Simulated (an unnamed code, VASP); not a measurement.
**Mg2Ge: VASP beside the unnamed code**

POSCAR

```
Mg2Ge
1.0
    0.0000000000      3.1831012284      3.1831012284
    3.1831012284      0.0000000000      3.1831012284
    3.1831012284      3.1831012284      0.0000000000
Ge Mg
1 2
Direct
    0.0000000000      0.0000000000      0.0000000000
    0.2500000000      0.2500000000      0.2500000000
    0.7500000000      0.7500000000      0.7500000000
```

File INCAR.step1:

```
SYSTEM = Mg2Ge
PREC = Accurate
ENCUT = 520
EDIFF = 1E-5
ISMEAR = -1
SIGMA = 0.02
LREAL = .FALSE.
LASPH = .TRUE.
NELM = 120
ALGO = Normal
ISIF = 2
LWAVE = .TRUE.
LCHARG = .FALSE.
GGA = PE
NBANDS = 16
GGA_COMPAT = .FALSE.
```

INCAR.step2

```
SYSTEM = Mg2Ge
PREC = Accurate
ENCUT = 520
EDIFF = 1E-6
ISMEAR = -1
SIGMA = 0.02
LREAL = .FALSE.
LASPH = .TRUE.
NELM = 120
ALGO = Normal
ISIF = 2
LWAVE = .FALSE.
LCHARG = .FALSE.
GGA = PE
LHFCALC = .TRUE.
HFSCREEN = 0.2079
PRECFOCK = Normal
ISTART = 1
NBANDS = 16
GGA_COMPAT = .FALSE.
```

The input KPOINTS:

```
Automatic mesh
0
G
  6 6 6
  0 0 0
```

Input for the unnamed code:

```yaml
crystal:
  lattice:
    - [0.0, 3.1831012284, 3.1831012284]
    - [3.1831012284, 0.0, 3.1831012284]
    - [3.1831012284, 3.1831012284, 0.0]
  atoms:
    - { symbol: Ge, position: [0.0, 0.0, 0.0] }
    - { symbol: Mg, position: [0.25, 0.25, 0.25] }
    - { symbol: Mg, position: [0.75, 0.75, 0.75] }
kpoints:
  mp_grid: { grid: [6, 6, 6] }
  band_path:
    path:
      - [0.0, 0.0, 0.0]
      - [0.5, 0.0, 0.5]
      - [0.625, 0.25, 0.625]
      - [0.375, 0.375, 0.75]
      - [0.5, 0.5, 0.5]
      - [0.5, 0.25, 0.75]
      - [0.0, 0.5, 0.5]
    npoints: 1
hamiltonian:
  xc: hse06
scf:
  occupations: { method: fermi_dirac, width: 0.02 }
  n_extra_bands: 4
output:
  forces: true
  stress: true
  eigenvalues: true
  write_density: true
  write_potential: true
  elf: true
  volumetric_format: npy
```

Alike in both runs: task single point; functional HSE06; k mesh 6 × 6 × 6; occupations fermi-dirac, width 0.02 eV; no spin polarisation.

```csv
,VASP,unnamed code
version,VASP 6.6.1,unnamed code
potentials or method,"VASP PAW PBE potentials, release 64 (Ge_d, Mg)","plane waves, PAW"
plane-wave cutoff (eV),520,420
valence electrons in the cell,18,34
```

VASP gave:

```
pressure (GPa) : 0.3
```

Which values does the unnamed code return?

Pressure (GPa): 0.4.

VASP's potentials hold 18 valence electrons a cell and the unnamed code's 34, so a difference there can come from the potentials and not from the codes. The unnamed code's warnings: stress exchange threshold loose, stress scf threshold loose.

How long it took:

|  | VASP | unnamed code |
| --- | --- | --- |
| wall time | not given | 74 s |
| run on | 1 core | 2 threads |
| processor | Intel Xeon Platinum 8488C (Sapphire Rapids) | AMD EPYC 7R13 (Zen 3) |
| launch command | `mpirun -np 1 vasp_std > vasp.out` | `dft run input.yaml --threads 2 --pin off --max-ram 2211MiB --backend cpu --events-out ev --progress --plain --runs-dir out` |

Each run was timed once on a shared host, so it is rough. A run may also have computed things that aren't shown. The unnamed code was a development build.
